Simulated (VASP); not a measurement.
F:

```xyz
4
Lattice="2.7500 -1.6400 0.0000 2.7500 1.6400 0.0000 -1.5347 0.0000 7.1164" Properties=species:S:1:pos:R:3 pbc="T T T"
F     4.1645   -0.6002    0.7095
F     0.5682   -0.6002    2.8487
F    -0.1992    0.6002    6.4069
F     3.3971    0.6002    4.2677
```

Base run:

```yaml
Program: VASP 6.6.1
Functional: r2SCAN
Potentials_or_basis: VASP PAW PBE potentials, release 64 (F)
Cutoff: 520 eV
k_mesh: 6 × 6 × 4, shifted
Occupations: gaussian, width 0.02 eV
Spin: no spin polarisation
```

Its results: pressure -6.5 GPa; largest force 2.172 eV/Å.

**Question.** The run is repeated on the same cell with these changes: k mesh from 6 × 6 × 4, shifted to 1 × 1 × 1, through Γ. What comes out?

**Answer.** Pressure 12.2 GPa; largest force 3.094 eV/Å.

Caveats: some runs use coarse meshes; the PAW data sets were made with another functional, which shifts forces and pressure a little; the stress differs along the axes, from -16 to -1 GPa (at least some runs).

Time and hardware: of two timed runs behind this (r2SCAN single point; inputs of 4 atoms), the shorter took 9.6 s of wall time and the longer 67 s, on one MPI rank of Intel Xeon 6975P-C (Granite Rapids). Launch command of the longer: `mpirun -np 1 vasp_std > vasp.out`. The hosts were shared with other jobs.
